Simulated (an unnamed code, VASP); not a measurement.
# CO2 in VASP and in the unnamed code

The input POSCAR:

```
CO2
1.0
   -1.7759000000      1.7759000000      2.9592000000
    1.7759000000     -1.7759000000      2.9592000000
    1.7759000000      1.7759000000     -2.9592000000
C O
2 4
Direct
    0.0000000000      0.0000000000      0.0000000000
    0.7500000000      0.2500000000      0.5000000000
    0.3750000000      0.3390000000      0.4640000000
    0.6610000000      0.1250000000      0.0360000000
    0.8750000000      0.9110000000      0.5360000000
    0.0890000000      0.6250000000      0.9640000000
```

The input INCAR.step1:

```
SYSTEM = CO2
PREC     = Accurate       ! precision mode
ENCUT    = 600            ! plane-wave cutoff, eV
ISMEAR   = 0              ! smearing method
SIGMA    = 0.1            ! smearing width, eV
LREAL    = .False.        ! projectors in reciprocal space
LASPH    = .True.         ! aspherical terms in the spheres
NELM     = 100            ! most SCF steps
GGA      = PE             ! functional
ALGO     = Normal         ! electronic algorithm
EDIFF    = 1E-4           ! SCF threshold, eV
LWAVE    = .True.         ! write WAVECAR
LCHARG   = .False.        ! write CHGCAR
```

The input INCAR.step2:

```
SYSTEM = CO2
PREC     = Accurate       ! precision mode
ENCUT    = 600            ! plane-wave cutoff, eV
EDIFF    = 1E-7           ! SCF threshold, eV
ISMEAR   = 0              ! smearing method
SIGMA    = 0.1            ! smearing width, eV
LREAL    = .False.        ! projectors in reciprocal space
LASPH    = .True.         ! aspherical terms in the spheres
NELM     = 100            ! most SCF steps
ALGO     = Normal         ! electronic algorithm
ISIF     = 3              ! what is computed and relaxed
LWAVE    = .False.        ! write WAVECAR
LCHARG   = .False.        ! write CHGCAR
METAGGA  = R2SCAN         ! meta-GGA
LMIXTAU  = .True.       
IBRION   = 2              ! ionic algorithm
NSW      = 100            ! ionic steps
EDIFFG   = -0.05          ! ionic threshold
ISTART   = 1
```

File KPOINTS:

```
Automatic mesh
0
Gamma
  8 8 8
  0 0 0
```

Input for the unnamed code:

```yaml
crystal:
  lattice:
    - [-1.7759, 1.7759, 2.9592]
    - [1.7759, -1.7759, 2.9592]
    - [1.7759, 1.7759, -2.9592]
  atoms:
    - { symbol: C, position: [0.0, 0.0, 0.0] }
    - { symbol: C, position: [0.75, 0.25, 0.5] }
    - { symbol: O, position: [0.375, 0.339, 0.464] }
    - { symbol: O, position: [0.661, 0.125, 0.036] }
    - { symbol: O, position: [0.875, 0.911, 0.536] }
    - { symbol: O, position: [0.089, 0.625, 0.964] }
basis:
  ecutwfc: 500
kpoints:
  mp_grid: { grid: [8, 8, 8] }
hamiltonian:
  xc: r2scan
scf:
  occupations: { method: gaussian, width: 0.1 }
output:
  forces: true
  stress: true
  eigenvalues: true
relax:
  adjacent_minimum: "off"
  f_tol: 0.05
  max_steps: 80
  cell: { stress_tol: 0.5 }
```

Alike in both runs: task relaxation of cell and atoms; functional r2SCAN; k mesh 8 × 8 × 8; occupations gaussian, width 0.1 eV; no spin polarisation.

|  | VASP | unnamed code |
| --- | --- | --- |
| version | VASP 6.6.1 | unnamed code |
| potentials or method | VASP PAW PBE potentials, release 64 (C, O), cutoff 600 eV | scalar-relativistic, plane waves, PAW |
| valence electrons in the cell | 32 | 32 |

|  | VASP | unnamed code | unnamed code less VASP |
| --- | --- | --- | --- |
| gap on the k mesh at the Fermi level, each at its own relaxed structure (eV) | 8.44 | 8.60 | +0.151 |
| relaxed volume (Å³/atom) | 7.61 | 7.56 | -0.058 |
| relaxed cell length with the largest relative difference (Å) | 4.064 | 4.056 | -0.0084 |

VASP's potentials were made for PBE, not for r2SCAN.

Noted on VASP's run: the volume moved by over 15 %.

How long it took:

- unnamed code: 46 s of wall time on 2 threads of an AMD EPYC 7R43 (Zen 3), started by `dft run input.yaml --threads 2 --pin off --max-ram 5120MiB --backend cpu --events-out ev --progress --plain --runs-dir out`.

Each time is that of a single run on a host shared with other jobs, which can slow it. The unnamed code's time covers its whole relaxation, of 8 steps. The unnamed code was a development build. These times show the scale of the cost.
